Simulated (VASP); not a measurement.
Co:

```
Co
1.0
     2.48736    0.00000    0.00000
    -1.24368    2.15412    0.00000
     0.00000    0.00000    4.06329
Co
2
Cartesian
  0.0000 1.4361 3.0074
  1.2437 0.7180 1.0559
```

```yaml
Program: VASP 6.6.1
Task: relaxation of cell and atoms
Functional: RPBE
Dispersion: D4
Potentials_or_basis: VASP PAW PBE potentials, release 64 (Co)
Cutoff: 600 eV
k_mesh: 12 × 12 × 7
Occupations: fermi-dirac, width 0.05 eV
Spin: collinear spin, ferromagnetic start
Starting_moments: "[2.0, 2.0] μB"
```

At the start: pressure -5.9 GPa; volume 10.89 Å³/atom.

**Question.** Where does the relaxation end?

**Answer.** Over 7 steps the energy falls by 18.8 meV/atom and the volume is 10.52 Å³/atom (-3.4 %); space group P-3m1 (No. 164, to 0.1 Å) before, P6_3/mmc (No. 194, to 0.1 Å); moment 3.20 μB per cell.

Step by step:
```tsv
step	energy change (eV)	largest force (eV/Å)	pressure (GPa)	volume (Å³)
1	0.0000	0.5110	-5.91	21.77
2	-0.0245	0.2729	5.84	20.53
3	-0.0284	0.3538	2.42	20.85
4	-0.0374	0.0111	0.48	21.00
5	-0.0375	0.0060	0.52	20.99
6	-0.0375	0.0112	-0.46	21.09
7	-0.0375	0.0036	0.02	21.04
```

Final structure:
```cif
data_structure
_symmetry_space_group_name_H-M 'P 1'
_symmetry_Int_Tables_number 1
_cell_length_a 2.4699
_cell_length_b 2.4699
_cell_length_c 3.9827
_cell_angle_alpha 90.000
_cell_angle_beta 90.000
_cell_angle_gamma 120.000
_cell_volume 21.04
loop_
_atom_site_label
_atom_site_type_symbol
_atom_site_fract_x
_atom_site_fract_y
_atom_site_fract_z
_atom_site_occupancy
Co1 Co 0.33333 0.66667 0.74994 1
Co2 Co 0.66667 0.33333 0.25006 1
```

Caveat: the PAW data sets were made with another functional, which shifts forces and pressure a little.

The RPBE+D4 cell relaxation behind this (2 atoms in its input) took 3 min of wall time on one MPI rank of Intel Xeon Platinum 8488C (Sapphire Rapids). Command: `mpirun -np 1 vasp_std > vasp.out`. The host was shared with other jobs, which can slow a run.
